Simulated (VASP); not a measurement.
Input of a VASP 6.6.1 run:

INCAR

```
PREC     = Accurate       # precision mode
ENCUT    = 500            # plane-wave cutoff, eV
EDIFF    = 1E-6           # SCF threshold, eV
ISMEAR   = -1             # smearing method
SIGMA    = 0.1            # smearing width, eV
LREAL    = F              # projectors in reciprocal space
LASPH    = T              # aspherical terms in the spheres
NELM     = 120            # most SCF steps
ALGO     = Normal         # electronic algorithm
ISIF     = 2              # what is computed and relaxed
LWAVE    = F              # write WAVECAR
LCHARG   = T              # write CHGCAR
GGA      = PS             # functional
LELF     = T              # ELF
LVHAR    = T            
NBANDS   = 15             # bands
GGA_COMPAT= F
```

KPOINTS

```
Automatic mesh
0
Gamma
  12 12 12
```

The input POSCAR:

```
CsBr
1.0
    4.2401757303      0.0000000000      0.0000000000
    0.0000000000      4.2401757303      0.0000000000
    0.0000000000      0.0000000000      4.2401757303
Cs Br
1 1
Direct
    0.0000000000      0.0000000000      0.0000000000
    0.5000000000      0.5000000000      0.5000000000
```

Potentials or basis: VASP PAW PBE potentials, release 64 (Cs_sv, Br).

Command:

```bash
$ cat potpaw_PBE.64/Cs_sv/POTCAR potpaw_PBE.64/Br/POTCAR > POTCAR
$ mpirun -np 1 vasp_std > vasp.out
```

What does it give for the pressure?

0.1 GPa.

Predict the band gap on the k mesh.

4.44 eV.

Caveat: the PAW data sets were made with another functional, which shifts forces and pressure a little; spin-orbit coupling is left out, which moves the levels of the heavy elements. A k mesh can miss the band edges.

Time and hardware: the PBEsol single point behind this (2 atoms in its input) took 60 s (wall time) on one MPI rank of virtual AMD Turin. The host was shared with other jobs.
